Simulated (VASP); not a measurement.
Here is a VASP 6.6.1 calculation.

Contents of INCAR:

```
SYSTEM = Mg8Si4HO
PREC = Accurate
ENCUT = 620
EDIFF = 1E-6
ISMEAR = 0
SIGMA = 0.1
LREAL = .False.
LASPH = .True.
NELM = 120
ALGO = Normal
ISIF = 2
LWAVE = .False.
LCHARG = .False.
GGA = PS
NBANDS = 64
GGA_COMPAT = .False.
NELMDL = -8
```

The input KPOINTS:

```
regular mesh
0
Gamma
  3 3 1
  0 0 0
```

Contents of POSCAR:

```
Mg8Si4HO
1.0
    6.3910000000      0.0000000000      0.0000000000
    0.0000000000      6.3910000000      0.0000000000
    0.0000000000      0.0000000000     15.7932500000
Mg Si O H
8 4 1 1
Direct
    0.2315750274      0.8631671100      0.3394414069
    0.4588870286      0.4582988578      0.2779186678
    0.2431167266      0.2439710530      0.1448658129
    0.2673298388      0.7717183539      0.1423579694
    0.7582290721      0.7579022062      0.1524508255
    0.7705737756      0.2662448756      0.1421359758
    0.8645346581      0.2302425286      0.3386024409
    0.7649227038      0.7645765921      0.3575482564
    0.0000000000      0.0000000000      0.0633181897
    0.0360424034      0.5429554060      0.2617704399
    0.5423357847      0.0352659991      0.2616394346
    0.5000000000      0.5000000000      0.0633181897
   -0.0164390549      0.9826818964      0.4059011920
    0.0019938977      1.0047743702      0.4666148513
```

Potentials or basis: VASP PAW PBE potentials, release 64 (Mg_sv, Si, O, H).

The run is started by

```sh
$ cat potpaw_PBE.64/Mg_sv/POTCAR potpaw_PBE.64/Si/POTCAR potpaw_PBE.64/O/POTCAR potpaw_PBE.64/H/POTCAR > POTCAR
$ mpirun -np 1 vasp_std > vasp.out
```

What does it give for the largest force?

0.510 eV/Å.

Predict the band gap on the k mesh.

zero (an odd number of electrons rules out a gap without spin polarisation).

Forces in eV/Å, atoms in the order of the input:
```
Mg   0.007 -0.011  0.004
Mg   0.003  0.003  0.014
Mg  -0.010 -0.004 -0.001
Mg  -0.007 -0.001  0.008
Mg   0.008  0.001  0.013
Mg   0.003  0.000  0.006
Mg  -0.006  0.004 -0.010
Mg  -0.007 -0.008 -0.001
Si  -0.055 -0.064 -0.503
Si  -0.005  0.001 -0.012
Si   0.016  0.003 -0.004
Si   0.056  0.064  0.472
O   -0.028  0.006 -0.077
H    0.025  0.005  0.091
```

Caveat: there is no dipole correction, which matters where the two faces differ; the PAW data sets were made with another functional, which shifts forces and pressure a little; an odd number of electrons without spin polarisation forces a metal; a magnetic or distorted state may lie lower.

Time and hardware: the PBEsol single point behind this (14 atoms in its input) took 16 min (wall time) on one MPI rank of Intel Xeon Platinum 8259CL (Skylake/Cascade Lake). The host was shared with other jobs, which can slow a run.
